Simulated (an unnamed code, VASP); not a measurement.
**One calculation of In3Pd2, two programs**

```
In Pd
1.0
     4.56122    0.00000    0.00000
    -2.28061    3.95013    0.00000
     0.00000    0.00000    5.56369
In Pd
3 2
Direct
  0.00000 0.00000 0.00000
  0.33333 0.66667 0.64488
  0.66667 0.33333 0.35512
  0.33333 0.66667 0.15002
  0.66667 0.33333 0.84998
```

Alike in both runs: task single point; functional r2SCAN; k mesh 6 × 6 × 4; occupations gaussian, width 0.1 eV; no spin polarisation.

```csv
,VASP,unnamed code
version,VASP 6.6.1,unnamed code
potentials or method,"VASP PAW PBE potentials, release 64 (In_d, Pd), cutoff 520 eV","plane waves, PAW"
valence electrons in the cell,59,75
```

VASP gave:

* gap on the k mesh at the Fermi level (eV): none
* pressure (GPa): -0.1
* traceless stress, the component that is largest in VASP (GPa): -1.64

**Question.** Which values does the unnamed code return?

**Answer.** gap on the k mesh at the Fermi level (eV): none; pressure (GPa): -0.5; traceless stress, the component that is largest in VASP (GPa): -1.65.

VASP's potentials were made for PBE, not for r2SCAN. A gap of «none» marks a metal or a gap that the smearing closes. The functional is the same, so the differences come from potentials, cutoffs and numerics. VASP's potentials hold 59 valence electrons a cell and the unnamed code's 75, so a difference there can come from the potentials and not from the codes. The unnamed code's warnings: structure snapped to symmetry.
